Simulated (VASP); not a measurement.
Write the native input for VASP 6.6.1 that does the following.

```yaml
Task: single point
Functional: PBEsol
Potentials_or_basis: VASP PAW PBE potentials, release 64 (Mn_pv, O)
Cutoff: 520 eV
k_mesh: 20 × 20 × 20
Occupations: gaussian, width 0.15 eV
Spin: collinear spin, ferromagnetic start
Starting_moments: "[4.41, 0.25] μB"
Dipole_correction: no
Further_INCAR_settings: ALGO = Normal; EDIFF = 1e-06; NBANDS = 20
```

The structure of MnO lies in POSCAR:

```
MnO
1.0
    0.5416228125      2.5231696877      2.5231696877
    2.5231696877      0.5416228125      2.5231696877
    2.5231696877      2.5231696877      0.5416228125
Mn O
1 1
Direct
    0.0000000000      0.0000000000      0.0000000000
    0.5000000000      0.5000000000      0.5000000000
```

This cell differs from its parent crystal: ratio of the length along [111] to the lengths across it x 1.41, volume and fractional coordinates fixed.

These files were run (other wordings do the same):

INCAR

```
SYSTEM = MnO
  PREC = Accurate
  ENCUT = 520
  EDIFF = 1E-6
  ISMEAR = 0
  SIGMA = 0.15
  LREAL = .FALSE.
  LASPH = .TRUE.
  NELM = 150
  ALGO = Normal
  ISIF = 2
  LWAVE = .FALSE.
  LCHARG = .FALSE.
  ISPIN = 2
  MAGMOM = 4.41 0.25
  LORBIT = 11
  LMAXMIX = 4
  GGA = PS
  NBANDS = 20
```

KPOINTS

```
Automatic mesh
0
G
  20 20 20
  0 0 0
```

Potentials or basis: VASP PAW PBE potentials, release 64 (Mn_pv, O).

Launch:

```sh
$ cat potpaw_PBE.64/Mn_pv/POTCAR potpaw_PBE.64/O/POTCAR > POTCAR
$ mpirun -np 1 vasp_std > vasp.out
```

Results of the run:

```yaml
Pressure: -16.5 GPa
Net_moment: 4.26 μB per cell
Site_moments: Mn +3.94; O +0.10 μB
Valence_electrons_inside_the_program's_atomic_spheres: Mn 11.36; O 4.88
```

Caveat: the cell stands under tension; the PAW data sets were made with another functional, which shifts forces and pressure a little; a cell with one magnetic atom can't hold antiferromagnetic order, which such compounds often take.

Run time: 7.4 min on 1 thread of Intel(R) Xeon(R) 6975P-C (Granite Rapids), on a shared host, peak memory 0.58 GiB.
